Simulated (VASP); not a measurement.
Runs of VASP 6.6.1 on Br. The structure is that of space group I4_1/amd (No. 141), or close to it. The cells are those of the table. 

| cell | gap on the mesh (eV) | pressure (GPa) |
| --- | --- | --- |
| a = 3.562 Å, angles 96.7, 96.7, 140.1°, 2 atoms | none | 126.2 |
| a = 4.183 Å, angles 99.4, 99.4, 132.4°, 2 atoms | none | (b) |
| a = 4.329 Å, angles 99.9, 99.9, 130.9°, 2 atoms | none | 3.3 |
| a = 3.828 Å, angles 98.5, 98.5, 134.8°, 2 atoms | none | 41.7 |
| a = 4.016 Å, angles 98.9, 98.9, 133.6°, 2 atoms | none | (a) |

Alike in all rows: task single point; level PBE; potentials or basis VASP PAW PBE potentials, release 64 (Br); no spin polarisation; k mesh 13 × 13 × 13; cutoff (eV) 520; smearing fermi-dirac 0.1 eV.

Q: Estimate the missing entries.

A: (a) 20.1; (b) 9.0.

Caveats: the cell stands under pressure.

A k mesh can miss the band edges, and the runs leave out spin-orbit coupling on Br.

A gap of «none» marks levels without a gap at the run's occupations.

Cost: 5 timed runs behind this (PBE single point; inputs of 2 atoms) took 29 to 54 s of wall time each (median 39 s), on one MPI rank of Intel Xeon 8481C. Launch command: `mpirun -np 1 vasp_std > vasp.out`. The hosts were shared with other jobs.
